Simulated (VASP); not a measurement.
# P in VASP: single point with LDA

Aim: the single point of P with LDA.

Program: VASP 6.6.1. These are calculated values, not measurements. Logs are shortened: lines on timing, memory, paths and dates and some standing lists are left out, and cuts for length are marked.

**1. The cell of the first run**

The cell holds a sheet with vacuum, 8 atoms: a = 3.314 Å, b = 4.376 Å, c = 23.370 Å, α = 90.00°, β = 90.00°, γ = 90.00°.

**2. Single point, LDA**

The input, INCAR:

```
PREC = Accurate
ENCUT = 520
EDIFF = 1E-7
ISMEAR = 0
SIGMA = 0.01
LREAL = F
LASPH = T
NELM = 80
ALGO = Normal
ISIF = 2
LWAVE = F
LCHARG = F
LDIPOL = T
IDIPOL = 3
DIPOL = 0.5 0.5 0.500
NBANDS = 30
```

The input, KPOINTS:

```
regular mesh
0
Gamma
  12 9 1
```

The input, POSCAR:

```
P
1.0
    3.3136000000      0.0000000000      0.0000000000
    0.0000000000      4.3763000000      0.0000000000
    0.0000000000      0.0000000000     23.3698060800
P
8
Direct
    0.0000000000      0.0805600000      0.4334997922
    0.0000000000      0.9194400000      0.3423220532
    0.5000000000      0.5805600000      0.3423220532
    0.5000000000      0.4194400000      0.4334997922
    0.5000000000      0.0805600000      0.6576779468
    0.5000000000      0.9194400000      0.5665002078
    0.0000000000      0.5805600000      0.5665002078
    0.0000000000      0.4194400000      0.6576779468
```

Potentials or basis: VASP PAW LDA potentials, release 64 (P).

Run with:

```sh
> cat potpaw_LDA.64/P/POTCAR > POTCAR
> mpirun -np 1 vasp_std > vasp.out
```

OUTCAR:

```text
PREC = Accurate
   ENCUT = 520
   EDIFF = 1E-7
   ISMEAR = 0
   LREAL = F
   LASPH = T
   NELM = 80
   ISIF = 2

 ion  position               nearest neighbor table
   1  0.000  0.081  0.433-   4 2.22   4 2.22   2 2.24
   2  0.000  0.919  0.342-   3 2.22   3 2.22   1 2.24
   3  0.500  0.581  0.342-   2 2.22   2 2.22   4 2.24
   4  0.500  0.419  0.433-   1 2.22   1 2.22   3 2.24
   5  0.500  0.081  0.658-   8 2.22   8 2.22   6 2.24
   6  0.500  0.919  0.567-   7 2.22   7 2.22   5 2.24
   7  0.000  0.581  0.567-   6 2.22   6 2.22   8 2.24
   8  0.000  0.419  0.658-   5 2.22   5 2.22   7 2.24

  LATTYP: Found a simple orthorhombic cell.
 ALAT       =     3.3136000000
 B/A-ratio  =     1.3207085949
 C/A-ratio  =     7.0526937711

  Lattice vectors:

 A1 = (   3.3136000000,   0.0000000000,   0.0000000000)
 A2 = (   0.0000000000,   4.3763000000,   0.0000000000)
 A3 = (   0.0000000000,   0.0000000000,  23.3698060800)

Analysis of symmetry for initial positions (statically):
=====================================================================
 Subroutine PRICEL returns:
 Original cell was already a primitive cell.

 Routine SETGRP: Setting up the symmetry group for a
 simple orthorhombic supercell.

 Subroutine GETGRP returns: Found  8 space group operations
 (whereof  2 operations were pure point group operations)
 out of a pool of  8 trial point group operations.

The static configuration has the point symmetry C_1h.
 The point group associated with its full space group is D_2h.

Analysis of symmetry for dynamics (positions and initial velocities):
=====================================================================
 Subroutine PRICEL returns:
 Original cell was already a primitive cell.

 Routine SETGRP: Setting up the symmetry group for a
 simple orthorhombic supercell.

 Subroutine GETGRP returns: Found  8 space group operations
 (whereof  2 operations were pure point group operations)
 out of a pool of  8 trial point group operations.

The dynamic configuration has the point symmetry C_1h.
 The point group associated with its full space group is D_2h.

 Subroutine INISYM returns: Found  8 space group operations
 (whereof  2 operations are pure point group operations),
 and found     1 'primitive' translations

----------------------------------------------------------------------------------------

                                     Primitive cell

  volume of cell :     338.8927

  direct lattice vectors                    reciprocal lattice vectors
     3.313600000  0.000000000  0.000000000     0.301786577  0.000000000  0.000000000
     0.000000000  4.376300000  0.000000000     0.000000000  0.228503530  0.000000000
     0.000000000  0.000000000 23.369806080     0.000000000  0.000000000  0.042790257

  length of vectors
     3.313600000  4.376300000 23.369806080     0.301786577  0.228503530  0.042790257

  position of ions in fractional coordinates (direct lattice)
     0.000000000  0.080560000  0.433499792
     0.000000000  0.919440000  0.342322053
     0.500000000  0.580560000  0.342322053
     0.500000000  0.419440000  0.433499792
     0.500000000  0.080560000  0.657677947
     0.500000000  0.919440000  0.566500208
     0.000000000  0.580560000  0.566500208
     0.000000000  0.419440000  0.657677947

  ion indices of the primitive-cell ions
   primitive index   ion index
                 1           1
                 2           2
                 3           3
                 4           4
                 5           5
                 6           6
                 7           7
                 8           8

----------------------------------------------------------------------------------------

 KPOINTS: regular mesh

Automatic generation of k-mesh.
 Grid dimensions read from file:
 generate k-points for:   12    9    1

 Generating k-lattice:

  Cartesian coordinates                     Fractional coordinates (reciprocal lattice)
     0.025148881  0.000000000  0.000000000     0.083333333  0.000000000  0.000000000
     0.000000000  0.025389281  0.000000000     0.000000000  0.111111111  0.000000000
     0.000000000  0.000000000  0.042790257     0.000000000  0.000000000  1.000000000

  Length of vectors
     0.025148881  0.025389281  0.042790257

  Shift w.r.t. Gamma in fractional coordinates (k-lattice)
     0.000000000  0.000000000  0.000000000

 Subroutine IBZKPT returns following result:
 ===========================================

 Found     35 irreducible k-points:

 Following reciprocal coordinates:
            Coordinates               Weight
  0.000000  0.000000  0.000000      1.000000
  0.083333  0.000000  0.000000      2.000000
  0.166667  0.000000  0.000000      2.000000
  0.250000  0.000000  0.000000      2.000000
  0.333333  0.000000  0.000000      2.000000
  0.416667  0.000000  0.000000      2.000000
[... 16 lines left out ...]
  0.083333  0.333333  0.000000      4.000000
  0.166667  0.333333  0.000000      4.000000
 [... further k-points ...]
   k-points           NKPTS =     35   k-points in BZ     NKDIM =     35   number of bands    NBANDS=     30
   number of dos      NEDOS =    301   number of ions     NIONS =      8
   total plane-waves  NPLWV = 181440
   dimension x,y,z NGX =    28 NGY =   36 NGZ =  180
   dimension x,y,z NGXF=    56 NGYF=   72 NGZF=  360
   ions per type =               8
   NGX,Y,Z   is equivalent  to a cutoff of  14.05, 13.68, 12.80 a.u.
   NGXF,Y,Z  is equivalent  to a cutoff of  28.10, 27.35, 25.61 a.u.
 SYSTEM =  unknown system
   PREC   = accura    normal or accurate (medium, high low for compatibility)
   ISTART =      0    job   : 0-new  1-cont  2-samecut
   ICHARG =      2    charge: 1-file 2-atom 10-const
   ISPIN  =      1    spin polarized calculation?
   LNONCOLLINEAR =      F non collinear calculations
   LSORBIT =      F    spin-orbit coupling
   LASPH  =      T    aspherical Exc in radial PAW
   ENCUT  =  520.0 eV  38.22 Ry    6.18 a.u.   6.16  8.14 43.45*2*pi/ulx,y,z
   NELM   =     80;   NELMIN=  2; NELMDL= -5     # of ELM steps
   EDIFF  = 0.1E-06   stopping-criterion for ELM
   LREAL  =      F    real-space projection
   EDIFFG = 0.1E-05   stopping-criterion for IOM
   NSW    =      0    number of steps for IOM
   IBRION =     -1    ionic relax: 0-MD 1-quasi-New 2-CG
   NFREE  =      0    steps in history (QN), initial steepest desc. (CG)
   ISIF   =      2    stress and relaxation
   ISYM   =      2    0-nonsym 1-usesym 2-fastsym
   POTIM  = 0.5000    time-step for ionic-motion
   TEBEG  =    0.0;   TEEND  =   0.0 temperature during run
   PSTRESS=    0.0 pullay stress
   NELECT =      40.0000    total number of electrons
   NUPDOWN=      -1.0000    fix difference up-down
   EMIN   =  10.00;   EMAX   =-10.00  energy-range for DOS
   EFERMI =   0.00;   METHOD = LEGACY
   ISMEAR =     0;   SIGMA  =   0.01  broadening in eV -4-tet -1-fermi 0-gaus
   EFERMI_NEDOS =   21; number of points for ismear=-14 and -15
   IALGO  =     38    algorithm
   IMIX   =      4    mixing-type and parameters
     AMIX     =   0.40;   BMIX     =  1.00
     AMIX_MAG =   1.60;   BMIX_MAG =  1.00
  volume/ion in A,a.u.               =      42.36       285.87
  Fermi-wavevector in a.u.,A,eV,Ry     =   0.803047  1.517538  8.774177  0.644884
  Thomas-Fermi vector in A             =   1.910840
   LORBIT       =      0    0 simple, 1 ext, 2 COOP (PROOUT), +10 PAW based schemes
   GGA     = CA    functional components
   LHFCALC =     F    Hartree Fock is set to
   AEXX    =    0.0000 exact exchange contribution
   IVDW    =     0    specifies the selected vdW correction
   LEPSILON=     F    determine dielectric tensor
   LRPA    =     F    only Hartree local field effects (RPA)
 non-spin polarized calculation
 Gauss-broadening in eV      SIGMA  =   0.01
  energy-cutoff  :      520.00
  volume of cell :      338.89
 maximum number of plane-waves:      9160
 NGX is ok and might be reduce to    28

 dipolmoment           0.000000      0.000000      0.000000 electrons x Angstroem

 number of electron      40.0000002 magnetization

 dipolmoment           0.000000      0.000000     -0.000000 electrons x Angstroem

 Free energy of the ion-electron system (eV)
  ---------------------------------------------------
  ext. energy  EPLUGINS =         0.00000000
  ---------------------------------------------------
  free energy    TOTEN  =       -47.81954913 eV

  energy without entropy =      -47.81954913  energy(sigma->0) =      -47.81954913

 E-fermi :   0.3376     XC(G=0):  -4.9872

 val. band max:        0.2934833506   @ k =   0.0000   0.0000   0.0000
 cond. band min:       0.4717713698   @ k =   0.0000   0.0000   0.0000
 fundamental gap:      0.1782880193
 Fermi energy:         0.3375627775

 k-point     1 :       0.0000    0.0000    0.0000
  band No.  band energies     occupation
      1     -15.3507      2.00000
      2     -15.2282      2.00000
      3     -12.7788      2.00000
      4     -12.4868      2.00000
      5      -9.0842      2.00000
      6      -9.0155      2.00000
[... 22 lines left out ...]
     29       4.2184      0.00000
     30       4.4687      0.00000

 k-point     2 :       0.0833    0.0000    0.0000
  band No.  band energies     occupation
      1     -15.2682      2.00000
      2     -15.1461      2.00000
      3     -12.6933      2.00000
      4     -12.4017      2.00000
      5      -9.1367      2.00000
      6      -9.0775      2.00000
[... 22 lines left out ...]
     29       4.3190      0.00000
     30       4.5567      0.00000

 k-point     3 :       0.1667    0.0000    0.0000
  band No.  band energies     occupation
      1     -15.0216      2.00000
      2     -14.9008      2.00000
      3     -12.4371      2.00000
      4     -12.1468      2.00000
      5      -9.3502      2.00000
      6      -9.3217      2.00000
[... 682 lines left out ...]
     29       3.5406      0.00000
     30       3.7467      0.00000

 k-point    24 :       0.1667    0.3333    0.0000
  band No.  band energies     occupation
      1     -14.4132      2.00000
      2     -14.3128      2.00000
      3     -12.9864      2.00000
      4     -12.9468      2.00000
      5      -9.4039      2.00000
      6      -9.1268      2.00000
[... 22 lines left out ...]
     29       3.9520      0.00000
     30       4.1985      0.00000

 [... further k-points ...]

------------------------ aborting loop because EDIFF is reached ----------------------------------------

 vacuum level on the upper side and lower side of the slab       (xc-potential included)        -0.087        -0.087

  FORCE on cell =-STRESS in cart. coord.  units (eV):
  Direction    XX          YY          ZZ          XY          YZ          ZX
  --------------------------------------------------------------------------------------
  -------------------------------------------------------------------------------------
  Total       -3.1701424     -2.2450868     -1.7007263     -0.0000000     -0.0000000      0.0000000
  in kB      -14.9874270    -10.6140574     -8.0404939     -0.0000000     -0.0000000      0.0000000
  external PRESSURE =     -11.2139928 kB  Pullay stress =       0.0000000 kB

 VOLUME and BASIS-vectors are now :
 -----------------------------------------------------------------------------
  energy-cutoff  :      520.00
  volume of cell :      338.89
      direct lattice vectors                 reciprocal lattice vectors
     3.313600000  0.000000000  0.000000000     0.301786577  0.000000000  0.000000000
     0.000000000  4.376300000  0.000000000     0.000000000  0.228503530  0.000000000
     0.000000000  0.000000000 23.369806080     0.000000000  0.000000000  0.042790257

 POSITION                                       TOTAL-FORCE (eV/Angst)
 -----------------------------------------------------------------------------------
      0.00000      0.35255     10.13081        -0.000000      0.058210     -0.059962
      0.00000      4.02375      8.00000        -0.000000     -0.140356      0.138547
      1.65680      2.54070      8.00000         0.000000      0.140356      0.138547
      1.65680      1.83560     10.13081         0.000000     -0.058210     -0.059962
      1.65680      0.35255     15.36981         0.000000      0.140356     -0.138547
      1.65680      4.02375     13.23900         0.000000     -0.058210      0.059962
      0.00000      2.54070     13.23900        -0.000000      0.058210      0.059962
      0.00000      1.83560     15.36981        -0.000000     -0.140356     -0.138547
 -----------------------------------------------------------------------------------
    total drift:                               -0.000000      0.000000      0.000000

  FREE ENERGIE OF THE ION-ELECTRON SYSTEM (eV)
  ---------------------------------------------------
  free  energy   TOTEN  =       -47.8195491338 eV

  energy  without entropy=      -47.8195491338  energy(sigma->0) =      -47.81954913

 vacuum level on the upper side and lower side of the slab         4.930         4.930
```

Run time: 7.2 min. Hardware: 1 thread of Intel Xeon Platinum 8488C (Sapphire Rapids), shared host; peak memory 0.46 GiB.

Results:

```yaml
Free_energy: -47.8195 eV
Largest_force: 0.197 eV/Å
Band_gap_on_the_k_mesh: 0.18 eV
```

Forces in eV/Å, atoms in the order of the input:
```
P    0.000  0.058 -0.060
P    0.000 -0.140  0.139
P    0.000  0.140  0.139
P    0.000 -0.058 -0.060
P    0.000  0.140 -0.139
P    0.000 -0.058  0.060
P    0.000  0.058  0.060
P    0.000 -0.140 -0.139
```
